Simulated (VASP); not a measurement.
TaN, 2 atoms in the cell. Symmetry: R-3m, No. 166, trigonal system. Conventional cell: a = 3.197 Å, b = 3.197 Å, c = 6.528 Å, α = 90.00°, β = 90.00°, γ = 120.00°. Ta (site symmetry -3m) has 6 N at 2.14 Å and 6 Ta at 2.85 Å within 2.9 Å. Within 2.9 Å of N (site symmetry -3m) lie 6 Ta at 2.14 Å and 6 N at 2.85 Å. 

* Program: VASP 6.6.1
* Task: single point
* Functional: PBEsol
* Potentials or basis: VASP PAW PBE potentials, release 64 (Ta_pv, N)
* Cutoff: 520 eV
* k mesh: 20 × 20 × 20
* Occupations: gaussian, width 0.15 eV
* Spin: no spin polarisation
* Dipole correction: no
* Further INCAR settings: ALGO = Normal; EDIFF = 1e-06; NBANDS = 15

Potentials or basis: VASP PAW PBE potentials, release 64 (Ta_pv, N).

Launch:

```sh
$ cat potpaw_PBE.64/Ta_pv/POTCAR potpaw_PBE.64/N/POTCAR > POTCAR
$ mpirun -np 1 vasp_std > vasp.out
```

Hardware: 1 thread of Intel(R) Xeon(R) 6975P-C (Granite Rapids), with other jobs on the host.

Task: How long does it take, and how much memory?

Result: Wall time 71 s on 1 thread of Intel(R) Xeon(R) 6975P-C (Granite Rapids), with other jobs on the host, peak memory 0.33 GiB. Counts: scf iterations 13, k points 781.
